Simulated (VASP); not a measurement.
MnFeC4N4: single point with PBE

The system is MnFeC4N4.

```
CELL_PARAMETERS angstrom
7.26623 0.00000 0.00000
0.00000 7.26623 0.00000
0.00000 0.00000 3.56242
ATOMIC_POSITIONS crystal
Mn 0.00000 0.00000 0.00000
Fe 0.50000 0.50000 0.00000
C 0.18859 0.81141 0.00000
C 0.81141 0.18859 0.00000
C 0.18859 0.18859 0.00000
C 0.81141 0.81141 0.00000
N 0.30245 0.69755 0.00000
N 0.69755 0.30245 0.00000
N 0.30245 0.30245 0.00000
N 0.69755 0.69755 0.00000
```

```
Program             : VASP 6.6.1
Task                : single point
Functional          : PBE
Potentials or basis : VASP PAW PBE potentials, release 64 (Mn_pv, Fe, C, N)
Cutoff              : 520 eV
k mesh              : 4 × 4 × 6
Occupations         : gaussian, width 0.1 eV
Spin                : collinear spin, ferromagnetic start
Starting moments    : [4.0, 4.0, 0.0, 0.0, 0.0, 0.0, 0.0, 0.0, 0.0, 0.0] μB
```

```yaml
Pressure: -2.8 GPa
Largest_force: 2.241 eV/Å
Band_gap_on_the_k_mesh: zero (filled and empty bands overlap)
Net_moment: 5.00 μB per cell
Site_moments: Mn +2.92; Fe +1.82; C -0.06; N +0.04 μB
Valence_electrons_inside_the_program's_atomic_spheres: Mn 11.82; Fe 6.86; C 2.60; N 3.87
```

Forces in eV/Å, atoms in the order of the input:
```
Mn   0.000  0.000  0.000
Fe   0.000  0.000  0.000
C   -0.112  0.112  0.000
C    0.112 -0.112  0.000
C   -0.112 -0.112  0.000
C    0.112  0.112  0.000
N    1.585 -1.585  0.000
N   -1.585  1.585  0.000
N    1.585  1.585  0.000
N   -1.585 -1.585  0.000
```

Stress tensor (GPa, compression positive):
```
-4.65  0.00  0.00
 0.00 -4.65  0.00
 0.00  0.00  1.01
```

Levels at points of the mesh, in eV from the Fermi level:
Spin up:
```csv
k point,band 29,band 30,band 31,band 32,band 33,band 34
"(0.00, 0.00, 0.00)",-1.32,-1.15,-1.15,0.47,2.97,3.48
"(0.50, 0.00, 0.00)",-1.56,-1.36,-1.29,0.71,2.75,3.93
"(0.50, 0.50, 0.00)",-1.47,-1.16,-1.16,0.63,2.56,3.97
"(0.00, 0.00, 0.50)",-1.33,-1.33,-1.28,0.31,0.50,3.26
"(0.50, 0.00, 0.50)",-1.50,-1.47,-1.44,0.76,1.14,2.41
"(0.50, 0.50, 0.50)",-1.44,-1.33,-1.33,0.71,1.02,2.38
```
Spin down:
| k point | band 22 | band 23 | band 24 | band 25 | band 26 | band 27 | band 28 | band 29 | band 30 | band 31 |
| --- | --- | --- | --- | --- | --- | --- | --- | --- | --- | --- |
| (0.00, 0.00, 0.00) | -3.27 | -3.07 | -1.09 | -0.14 | -0.14 | 0.16 | 0.24 | 0.60 | 0.79 | 0.79 |
| (0.50, 0.00, 0.00) | -3.39 | -3.13 | -0.18 | -0.06 | 0.02 | 0.09 | 0.18 | 0.22 | 0.51 | 0.59 |
| (0.50, 0.50, 0.00) | -3.13 | -3.13 | -0.14 | -0.14 | -0.05 | 0.17 | 0.18 | 0.23 | 0.79 | 0.79 |
| (0.00, 0.00, 0.50) | -3.41 | -2.99 | -0.99 | -0.61 | -0.61 | 0.54 | 0.54 | 0.63 | 0.78 | 1.37 |
| (0.50, 0.00, 0.50) | -3.29 | -3.01 | -0.46 | -0.17 | -0.16 | -0.14 | 0.02 | 0.13 | 1.38 | 1.77 |
| (0.50, 0.50, 0.50) | -2.97 | -2.97 | -0.60 | -0.60 | -0.03 | 0.22 | 0.54 | 0.54 | 1.37 | 1.59 |

Wall time 15 min on 1 thread of Intel Xeon 8259CL (shared host), peak memory 0.55 GiB.

Caveat: the stress differs along the axes, from -5 to 1 GPa; the run started ferromagnetic, and an antiferromagnetic order may lie lower in energy; forces of over 1 eV/Å act on the atoms, so gaps and moduli don't describe the material at rest. With open d or f shells a metallic result of PBE can be an artefact of self-interaction; +U or a hybrid may open a gap.
